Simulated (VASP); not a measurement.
# Sb in VASP: single point with LDA

Aim: the single point of Sb with LDA.

Everything below comes from runs of VASP 6.6.1. Logs are shortened: lines on timing, memory, paths and dates and some standing lists are left out, and cuts for length are marked.

## 1. The cell of the first run

The cell holds a sheet with vacuum, 2 atoms: a = 4.006 Å, b = 4.006 Å, c = 27.100 Å, α = 90.00°, β = 90.00°, γ = 120.00°.

## 2. Single point, LDA

Contents of INCAR:

```
ALGO = Normal
DIPOL = 0.5 0.5 0.289
EDIFF = 1E-6
ENCUT = 400
GGA_COMPAT = F
IDIPOL = 3
ISIF = 2
ISMEAR = 0
LASPH = T
LCHARG = F
LDIPOL = T
LREAL = F
LWAVE = F
NBANDS = 12
NELM = 120
NELMDL = -8
PREC = Accurate
SIGMA = 0.03
```

Contents of KPOINTS:

```
k-points
0
Gamma
  12 12 1
```

Contents of POSCAR:

```
Sb
1.0
    4.0057223115      0.0000000000      0.0000000000
   -2.0028611557      3.4690572823      0.0000000000
    0.0000000000      0.0000000000     27.1000000030
Sb
2
Direct
    0.3333333333      0.6666666667      0.2587665593
    0.6666666667      0.3333333333      0.3187242155
```

Potentials or basis: VASP PAW LDA potentials, release 64 (Sb).

On the command line:

```sh
$ cat potpaw_LDA.64/Sb/POTCAR > POTCAR
$ mpirun -np 1 vasp_std > vasp.out
```

OUTCAR:

```text
EDIFF = 1E-6
   ENCUT = 400
   ISIF = 2
   ISMEAR = 0
   LASPH = T
   LREAL = F
   NELM = 120
   NELMDL = -8
   PREC = Accurate

 ion  position               nearest neighbor table
   1  0.333  0.667  0.259-   2 2.83   2 2.83   2 2.83
   2  0.667  0.333  0.319-   1 2.83   1 2.83   1 2.83

  LATTYP: Found a hexagonal cell.
 ALAT       =     4.0057223115
 C/A-ratio  =     6.7653216812

  Lattice vectors:

 A1 = (   4.0057223115,   0.0000000000,   0.0000000000)
 A2 = (  -2.0028611557,   3.4690572823,   0.0000000000)
 A3 = (   0.0000000000,   0.0000000000,  27.1000000030)

Analysis of symmetry for initial positions (statically):
=====================================================================
 Subroutine PRICEL returns:
 Original cell was already a primitive cell.

 Routine SETGRP: Setting up the symmetry group for a
 hexagonal supercell.

 Subroutine GETGRP returns: Found 12 space group operations
 (whereof  6 operations were pure point group operations)
 out of a pool of 24 trial point group operations.

The static configuration has the point symmetry C_3v.
 The point group associated with its full space group is D_3d.

Analysis of symmetry for dynamics (positions and initial velocities):
=====================================================================
 Subroutine PRICEL returns:
 Original cell was already a primitive cell.

 Routine SETGRP: Setting up the symmetry group for a
 hexagonal supercell.

 Subroutine GETGRP returns: Found 12 space group operations
 (whereof  6 operations were pure point group operations)
 out of a pool of 24 trial point group operations.

The dynamic configuration has the point symmetry C_3v.
 The point group associated with its full space group is D_3d.

 Subroutine INISYM returns: Found 12 space group operations
 (whereof  6 operations are pure point group operations),
 and found     1 'primitive' translations

----------------------------------------------------------------------------------------

                                     Primitive cell

  volume of cell :     376.5838

  direct lattice vectors                    reciprocal lattice vectors
     4.005722311  0.000000000  0.000000000     0.249642866  0.144131376  0.000000000
    -2.002861156  3.469057282  0.000000000     0.000000000  0.288262752  0.000000000
     0.000000000  0.000000000 27.100000003     0.000000000  0.000000000  0.036900369

  length of vectors
     4.005722311  4.005722312 27.100000003     0.288262752  0.288262752  0.036900369

  position of ions in fractional coordinates (direct lattice)
     0.333333333  0.666666667  0.258766559
     0.666666667  0.333333333  0.318724215

  ion indices of the primitive-cell ions
   primitive index   ion index
                 1           1
                 2           2

----------------------------------------------------------------------------------------

 KPOINTS: k-points

Automatic generation of k-mesh.
 Grid dimensions read from file:
 generate k-points for:   12   12    1

 Generating k-lattice:

  Cartesian coordinates                     Fractional coordinates (reciprocal lattice)
     0.020803572  0.012010948  0.000000000     0.083333333  0.000000000  0.000000000
     0.000000000  0.024021896  0.000000000     0.000000000  0.083333333  0.000000000
     0.000000000  0.000000000  0.036900369     0.000000000  0.000000000  1.000000000

  Length of vectors
     0.024021896  0.024021896  0.036900369

  Shift w.r.t. Gamma in fractional coordinates (k-lattice)
     0.000000000  0.000000000  0.000000000

 Subroutine IBZKPT returns following result:
 ===========================================

 Found     19 irreducible k-points:

 Following reciprocal coordinates:
            Coordinates               Weight
  0.000000  0.000000  0.000000      1.000000
  0.083333 -0.000000  0.000000      6.000000
  0.166667  0.000000  0.000000      6.000000
  0.250000  0.000000  0.000000      6.000000
  0.333333  0.000000  0.000000      6.000000
  0.416667  0.000000  0.000000      6.000000
[... 11 lines left out ...]
  0.333333  0.250000  0.000000     12.000000
  0.333333  0.333333  0.000000      2.000000
   k-points           NKPTS =     19   k-points in BZ     NKDIM =     19   number of bands    NBANDS=     12
   number of dos      NEDOS =    301   number of ions     NIONS =      2
   total plane-waves  NPLWV = 141120
   dimension x,y,z NGX =    28 NGY =   28 NGZ =  180
   dimension x,y,z NGXF=    56 NGYF=   56 NGZF=  360
   ions per type =               2
   NGX,Y,Z   is equivalent  to a cutoff of  11.62, 11.62, 11.04 a.u.
   NGXF,Y,Z  is equivalent  to a cutoff of  23.24, 23.24, 22.08 a.u.
 SYSTEM =  unknown system
   PREC   = accura    normal or accurate (medium, high low for compatibility)
   ISTART =      0    job   : 0-new  1-cont  2-samecut
   ICHARG =      2    charge: 1-file 2-atom 10-const
   ISPIN  =      1    spin polarized calculation?
   LNONCOLLINEAR =      F non collinear calculations
   LSORBIT =      F    spin-orbit coupling
   LASPH  =      T    aspherical Exc in radial PAW
   ENCUT  =  400.0 eV  29.40 Ry    5.42 a.u.   6.53  6.53 44.19*2*pi/ulx,y,z
   NELM   =    120;   NELMIN=  2; NELMDL= -8     # of ELM steps
   EDIFF  = 0.1E-05   stopping-criterion for ELM
   LREAL  =      F    real-space projection
   EDIFFG = 0.1E-04   stopping-criterion for IOM
   NSW    =      0    number of steps for IOM
   IBRION =     -1    ionic relax: 0-MD 1-quasi-New 2-CG
   NFREE  =      0    steps in history (QN), initial steepest desc. (CG)
   ISIF   =      2    stress and relaxation
   ISYM   =      2    0-nonsym 1-usesym 2-fastsym
   POTIM  = 0.5000    time-step for ionic-motion
   TEBEG  =    0.0;   TEEND  =   0.0 temperature during run
   PSTRESS=    0.0 pullay stress
   NELECT =      10.0000    total number of electrons
   NUPDOWN=      -1.0000    fix difference up-down
   EMIN   =  10.00;   EMAX   =-10.00  energy-range for DOS
   EFERMI =   0.00;   METHOD = LEGACY
   ISMEAR =     0;   SIGMA  =   0.03  broadening in eV -4-tet -1-fermi 0-gaus
   EFERMI_NEDOS =   21; number of points for ismear=-14 and -15
   IALGO  =     38    algorithm
   IMIX   =      4    mixing-type and parameters
     AMIX     =   0.40;   BMIX     =  1.00
     AMIX_MAG =   1.60;   BMIX_MAG =  1.00
  volume/ion in A,a.u.               =     188.29      1270.66
  Fermi-wavevector in a.u.,A,eV,Ry     =   0.488413  0.922968  3.245639  0.238548
  Thomas-Fermi vector in A             =   1.490211
   LORBIT       =      0    0 simple, 1 ext, 2 COOP (PROOUT), +10 PAW based schemes
   GGA     = CA    functional components
   LHFCALC =     F    Hartree Fock is set to
   AEXX    =    0.0000 exact exchange contribution
   IVDW    =     0    specifies the selected vdW correction
   LEPSILON=     F    determine dielectric tensor
   LRPA    =     F    only Hartree local field effects (RPA)
 non-spin polarized calculation
 Gauss-broadening in eV      SIGMA  =   0.03
  energy-cutoff  :      400.00
  volume of cell :      376.58
 maximum number of plane-waves:      6941
 NGX is ok and might be reduce to    28

 number of electron      10.0000000 magnetization

 dipolmoment           0.000000      0.000000      0.000001 electrons x Angstroem

 number of electron       9.9999999 magnetization

 dipolmoment           0.000000      0.000000     -0.000000 electrons x Angstroem

 Free energy of the ion-electron system (eV)
  ---------------------------------------------------
  ext. energy  EPLUGINS =         0.00000000
  ---------------------------------------------------
  free energy    TOTEN  =        -9.12939376 eV

  energy without entropy =       -9.12939376  energy(sigma->0) =       -9.12939376

 E-fermi :  -2.9859     XC(G=0):  -2.0838

 val. band max:       -3.1292352513   @ k =   0.0000   0.0000   0.0000
 cond. band min:      -2.0187151583   @ k =   0.3333   0.0000   0.0000
 fundamental gap:      1.1105200931
 Fermi energy:        -2.9859487600

 k-point     1 :       0.0000    0.0000    0.0000
  band No.  band energies     occupation
      1     -14.9798      2.00000
      2      -9.6315      2.00000
      3      -3.9687      2.00000
      4      -3.1292      2.00000
      5      -3.1292      2.00000
      6      -1.4471      0.00000
      7      -0.2652      0.00000
      8      -0.2652      0.00000
      9       1.1982      0.00000
     10       1.5736      0.00000
     11       2.0071      0.00000
     12       2.2692      0.00000

 k-point     2 :       0.0833   -0.0000    0.0000
  band No.  band energies     occupation
      1     -14.8995      2.00000
      2      -9.6160      2.00000
      3      -3.9341      2.00000
      4      -3.9245      2.00000
      5      -3.3210      2.00000
      6      -0.9554      0.00000
      7      -0.3400      0.00000
      8      -0.0810      0.00000
      9       1.3104      0.00000
     10       1.6565      0.00000
     11       2.0910      0.00000
     12       2.3576      0.00000

 k-point     3 :       0.1667    0.0000    0.0000
  band No.  band energies     occupation
      1     -14.6609      2.00000
      2      -9.6070      2.00000
      3      -5.1289      2.00000
      4      -3.8232      2.00000
      5      -3.7414      2.00000
      6      -1.3831      0.00000
      7       0.2661      0.00000
      8       0.3065      0.00000
      9       1.5601      0.00000
     10       1.9055      0.00000
     11       2.3337      0.00000
     12       2.6100      0.00000

 k-point     4 :       0.2500    0.0000    0.0000
  band No.  band energies     occupation
      1     -14.2726      2.00000
      2      -9.7339      2.00000
      3      -6.0663      2.00000
      4      -4.1827      2.00000
      5      -3.7977      2.00000
      6      -1.9016      0.00000
      7       0.3533      0.00000
      8       0.4928      0.00000
      9       1.7879      0.00000
     10       2.2861      0.00000
     11       2.7350      0.00000
     12       3.0044      0.00000

 k-point     5 :       0.3333    0.0000    0.0000
  band No.  band energies     occupation
      1     -13.7574      2.00000
      2     -10.1612      2.00000
      3      -6.4893      2.00000
      4      -4.5402      2.00000
      5      -4.0734      2.00000
      6      -2.0187      0.00000
      7      -0.1427      0.00000
      8       0.5437      0.00000
      9       2.2687      0.00000
     10       2.3906      0.00000
     11       3.2006      0.00000
     12       3.5217      0.00000
[... 153 lines left out ...]
      1     -12.6123      2.00000
      2     -11.2892      2.00000
      3      -6.5649      2.00000
      4      -5.4591      2.00000
      5      -4.7817      2.00000
      6      -1.2488      0.00000
      7      -0.1790      0.00000
      8       0.0880      0.00000
      9       2.2240      0.00000
     10       4.0848      0.00000
     11       4.3179      0.00000
     12       4.3966      0.00000

 k-point    17 :       0.2500    0.2500    0.0000
  band No.  band energies     occupation
      1     -12.9908      2.00000
      2     -10.8232      2.00000
      3      -6.4989      2.00000
      4      -5.9199      2.00000
      5      -4.3076      2.00000
      6      -1.2931      0.00000
      7      -0.4829      0.00000
      8       0.8713      0.00000
      9       2.9987      0.00000
     10       3.2843      0.00000
     11       3.6556      0.00000
     12       3.7589      0.00000

 k-point    18 :       0.3333    0.2500    0.0000
  band No.  band energies     occupation
      1     -12.4371      2.00000
      2     -11.3764      2.00000
      3      -6.8573      2.00000
      4      -5.5086      2.00000
      5      -4.7366      2.00000
      6      -1.6439      0.00000
      7       0.0230      0.00000
      8       0.6071      0.00000
      9       3.1009      0.00000
     10       3.6241      0.00000
     11       4.0905      0.00000
     12       4.4827      0.00000

 k-point    19 :       0.3333    0.3333    0.0000
  band No.  band energies     occupation
      1     -11.8923      2.00000
      2     -11.8923      2.00000
      3      -7.0534      2.00000
      4      -5.1065      2.00000
      5      -5.1065      2.00000
      6      -1.8728      0.00000
      7       0.4468      0.00000
      8       0.4468      0.00000
      9       3.3614      0.00000
     10       4.2675      0.00000
     11       4.2675      0.00000
     12       4.6675      0.00000

------------------------ aborting loop because EDIFF is reached ----------------------------------------

 vacuum level on the upper side and lower side of the slab       (xc-potential included)        -0.007        -0.007

  FORCE on cell =-STRESS in cart. coord.  units (eV):
  Direction    XX          YY          ZZ          XY          YZ          ZX
  --------------------------------------------------------------------------------------
  -------------------------------------------------------------------------------------
  Total        0.1246863      0.1246863      0.2545159      0.0000000      0.0000000      0.0000000
  in kB        0.5304782      0.5304782      1.0828391      0.0000000      0.0000000      0.0000000
  external PRESSURE =       0.7145985 kB  Pullay stress =       0.0000000 kB

 VOLUME and BASIS-vectors are now :
 -----------------------------------------------------------------------------
  energy-cutoff  :      400.00
  volume of cell :      376.58
      direct lattice vectors                 reciprocal lattice vectors
     4.005722311  0.000000000  0.000000000     0.249642866  0.144131376  0.000000000
    -2.002861156  3.469057282  0.000000000     0.000000000  0.288262752  0.000000000
     0.000000000  0.000000000 27.100000003     0.000000000  0.000000000  0.036900369

 POSITION                                       TOTAL-FORCE (eV/Angst)
 -----------------------------------------------------------------------------------
     -0.00000      2.31270      7.01257         0.000000     -0.000000     -0.160019
      2.00286      1.15635      8.63743        -0.000000      0.000000      0.160019
 -----------------------------------------------------------------------------------
    total drift:                               -0.000000      0.000000     -0.000003

  FREE ENERGIE OF THE ION-ELECTRON SYSTEM (eV)
  ---------------------------------------------------
  free  energy   TOTEN  =        -9.1293937614 eV

  energy  without entropy=       -9.1293937614  energy(sigma->0) =       -9.12939376

 vacuum level on the upper side and lower side of the slab         1.844         1.844
```

Wall time 1.8 min (1 thread of Intel Xeon 8481C, shared host); peak memory 0.29 GiB.

What came out:

```yaml
Free_energy: -9.1294 eV
Largest_force: 0.160 eV/Å
Band_gap_on_the_k_mesh: 1.11 eV (least direct gap 1.68 eV)
```

Forces on the atoms (eV/Å):
```
Sb   0.000  0.000 -0.160
Sb   0.000  0.000  0.160
```

Caveat: spin-orbit coupling is left out, which moves the levels of the heavy elements.
